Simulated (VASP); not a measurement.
A run of VASP 6.6.1 is set up as follows.

File INCAR:

```
SYSTEM = NiO
PREC = Accurate ; ENCUT = 600
EDIFF = 1E-6 ; ISMEAR = 0
SIGMA = 0.1 ; LREAL = .False.
LASPH = .True. ; NELM = 200
ALGO = Normal ; ISIF = 2
LWAVE = .False. ; LCHARG = .False.
ISPIN = 2 ; MAGMOM = 2 -1
LORBIT = 11 ; LMAXMIX = 4
GGA = PE ; NBANDS = 19
GGA_COMPAT = .False.
```

The input KPOINTS:

```
Automatic mesh
0
Gamma
  8 8 8
  0 0 0
```

File POSCAR:

```
NiO
1.0
    0.0000000000      2.0931690000      2.0931690000
    2.0931690000      0.0000000000      2.0931690000
    2.0931690000      2.0931690000      0.0000000000
Ni O
1 1
Direct
    0.0000000000      0.0000000000      0.0000000000
    0.5000000000      0.5000000000      0.5000000000
```

Potentials or basis: VASP PAW PBE potentials, release 64 (Ni, O).

Command:

```sh
$ cat potpaw_PBE.64/Ni/POTCAR potpaw_PBE.64/O/POTCAR > POTCAR
$ mpirun -np 1 vasp_std > vasp.out
```

Question: Estimate the pressure.

Answer: 3.8 GPa.

Question: Estimate the site moments.

Answer: Ni +1.48; O +0.28 μB.

Caveat: the cell stands under pressure; a cell with one magnetic atom can't hold antiferromagnetic order, which such compounds often take.

Timing: the PBE single point behind this (2 atoms in its input) needed 20 s on one MPI rank of Intel Xeon (Emerald Rapids). The host was shared, so the time is rough.
